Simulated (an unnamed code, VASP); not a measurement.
## Two plane-wave programs on WS2

```
W S
1.0
     1.56280    0.90228    5.45977
    -1.56280    0.90228    5.45977
     0.00000   -1.80457    5.45977
W S
1 2
Direct
  0.99934 0.99934 0.99934
  0.75278 0.75278 0.75278
  0.57917 0.57917 0.57917
```

Alike in both runs: task single point; functional PBE; dispersion D3(BJ); k mesh 12 × 12 × 12; occupations gaussian, width 0.05 eV; no spin polarisation.

|  | VASP | unnamed code |
| --- | --- | --- |
| version | VASP 6.6.1 | unnamed code |
| potentials or method | VASP PAW PBE potentials, release 64 (W_sv, S) | scalar-relativistic, plane waves, PAW |
| plane-wave cutoff (eV) | 520 | 420 |
| valence electrons in the cell | 26 | 26 |

|  | VASP | unnamed code | unnamed code less VASP |
| --- | --- | --- | --- |
| gap on the k mesh at the Fermi level (eV) | none | none | - |
| rms of the force components (eV/Å) | 1.754 | 1.757 | +0.0029 |

Atom by atom the forces differ by 0.003 eV/Å (rms over components). A gap of «none» marks a metal or a gap that the smearing closes.

Spin-orbit coupling is off throughout.

Run times:

|  | VASP | unnamed code |
| --- | --- | --- |
| wall time | not given | 16 s |
| run on | 1 core | 1 thread |
| processor | Intel Xeon 6975P-C (Granite Rapids) | Arm Neoverse V1 |
| launch command | `mpirun -np 1 vasp_std > vasp.out` | `dft run input.yaml --threads 1 --pin off --max-ram 2048MiB --backend cpu --events-out ev --progress --plain --runs-dir out` |

Each run was timed once on a host shared with other jobs, which can slow it. A run may also have computed things that aren't shown. The unnamed code was a development build.
